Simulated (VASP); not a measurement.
Input of a VASP 6.6.1 run:

The input INCAR:

```
ALGO = Normal ; EDIFF = 1E-6
ENCUT = 520 ; GGA = PE
ISIF = 2 ; ISMEAR = -1
LASPH = True ; LCHARG = False
LDAU = True ; LDAUJ = 0 0
LDAUL = 2 -1 ; LDAUPRINT = 1
LDAUTYPE = 2 ; LDAUU = 1 0
LMAXMIX = 4 ; LREAL = False
LWAVE = False ; NBANDS = 29
NELM = 150 ; PREC = Accurate
SIGMA = 0.05
```

The input KPOINTS:

```
k-points
0
Gamma
  7 7 7
```

The input POSCAR:

```
TiSi2
1.0
    0.0000000000      4.1175163063      4.2628978354
    2.3895119538      0.0000000000      4.2628978354
    2.3895119538      4.1175163063      0.0000000000
Ti Si
2 4
Direct
    0.7500000000      0.7500000000      0.7500000000
    0.5000000000      0.5000000000      0.5000000000
    0.4125656100      0.0874343900      0.4125656100
    0.0874343900      0.4125656100      0.0874343900
    0.1625656100      0.8374343900      0.1625656100
    0.8374343900      0.1625656100      0.8374343900
```

Potentials or basis: VASP PAW PBE potentials, release 64 (Ti_sv, Si).

Command:

```console
$ cat potpaw_PBE.64/Ti_sv/POTCAR potpaw_PBE.64/Si/POTCAR > POTCAR
$ mpirun -np 1 vasp_std > vasp.out
```

(1) What does it give for the band gap on the k mesh?

(2) What does it give for the largest force?

(3) Predict the pressure.

Answers

(1) zero (bands 20 and 21 overlap by 1.85 eV).

(2) 0.013 eV/Å.

(3) 3.3 GPa.

Caveat: the cell stands under pressure; U without spin polarisation on a metal has little footing; the U is typed as a test and isn't derived for this compound.

Cost: the PBE+U single point behind this (6 atoms in its input) took 3.8 min of wall time on one MPI rank of Intel Xeon 8259CL. The host was shared with other jobs, which can slow a run.
